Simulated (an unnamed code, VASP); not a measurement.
# AgCl in VASP and in the unnamed code

```
Ag Cl
1.0
     1.92704   -5.72329    0.00000
     1.92704    5.72329    0.00000
     0.00000    0.00000    3.92404
Ag Cl
2 2
Direct
  0.39656 0.60344 0.75000
  0.60344 0.39656 0.25000
  0.86545 0.13455 0.25000
  0.13455 0.86545 0.75000
```

Change from the starting cell: equal xx and yy strain of +3 %, crystal datasets.

Alike in both runs: task electric field gradients; functional PBEsol; k mesh 9 × 9 × 8; occupations fermi-dirac, width 0.03 eV; no spin polarisation.

```csv
,VASP,unnamed code
version,VASP 6.6.1,unnamed code
potentials or method,"VASP PAW PBE potentials, release 64 (Ag, Cl), cutoff 520 eV","all-electron PAW with datasets made for the crystal, scalar-relativistic"
```

|  | VASP | unnamed code | unnamed code less VASP |
| --- | --- | --- | --- |
| pressure (GPa) | -5.2 | -5.0 | +0.10 |
| traceless stress, the component that is largest in VASP (GPa) | 1.21 | 1.18 | -0.028 |
| rms of the force components (eV/Å) | 0.027 | 0.026 | -0.0015 |
| size of Vzz on the site where it differs most (V/Å²) | 53.0 | 49.9 | -3.08 |

VASP's potentials were made for PBE, not for PBEsol. Atom by atom the forces differ by 0.002 eV/Å (rms over components). The unnamed code ran all-electron here, and VASP with PAW potentials.

Time and hardware:

|  | VASP | unnamed code |
| --- | --- | --- |
| wall time | not given | 33 s |
| run on | 1 core | 1 thread |
| processor | Intel Xeon Platinum 8259CL (Skylake/Cascade Lake) | Arm Neoverse V1 |
| launch command | `mpirun -np 1 vasp_std > vasp.out` | `dft run input.yaml --threads 1 --pin off --max-ram 6144MiB --backend cpu --events-out ev --progress --plain --runs-dir out` |

Each time is that of a single run on a host shared with other jobs, which can slow it. A time includes anything else that the run computed. The unnamed code was a development build.
